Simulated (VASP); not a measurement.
Input of a VASP 6.6.1 run:

Contents of INCAR:

```
PREC = Accurate
ENCUT = 500
EDIFF = 1E-6
ISMEAR = 0
SIGMA = 0.2
LREAL = False
LASPH = True
NELM = 120
ALGO = Normal
ISIF = 2
LWAVE = False
LCHARG = False
GGA = PE
NBANDS = 42
GGA_COMPAT = False
```

The input KPOINTS:

```
regular mesh
0
Gamma
  3 3 3
```

Contents of POSCAR:

```
CdTe2Pb3
1.0
    3.3188489361      1.9161383285      5.6045098059
   -3.3188489361      1.9161383285      5.6045098059
    0.0000000000     -3.8322766515      5.6045098077
Cd Te Pb
1 2 3
Direct
    0.5000000000      0.5000000000      0.5000000000
    0.3242476568      0.3242476568      0.3242476568
    0.6757523432      0.6757523432      0.6757523432
    0.0000000000      0.0000000000      0.5000000000
    0.5000000000      0.0000000000      0.0000000000
    0.0000000000      0.5000000000      0.0000000000
```

Potentials or basis: VASP PAW PBE potentials, release 64 (Cd, Te, Pb_d).

Launch:

```console
$ cat potpaw_PBE.64/Cd/POTCAR potpaw_PBE.64/Te/POTCAR potpaw_PBE.64/Pb_d/POTCAR > POTCAR
$ mpirun -np 1 vasp_std > vasp.out
```

Problem. Predict the band gap on the k mesh.

Solution. Zero (bands 33 and 34 overlap by 1.34 eV).

Problem. What does it give for the pressure?

Solution. 0.0 GPa.

Problem. What does it give for the largest force?

Solution. 0.013 eV/Å.

Forces in eV/Å, atoms in the order of the input:
```
Cd   0.000  0.000  0.000
Te   0.000  0.000 -0.013
Te   0.000  0.000  0.013
Pb   0.000  0.000  0.000
Pb   0.000  0.000  0.000
Pb   0.000  0.000  0.000
```

Caveat: the k points lie up to 0.39 Å⁻¹ apart, too coarse for converged energies and pressures of a metal; spin-orbit coupling is left out, which moves the levels of the heavy elements.

Cost: the PBE single point behind this (6 atoms in its input) needed 66 s on one MPI rank of Intel Xeon (Emerald Rapids). The host was shared with other jobs.
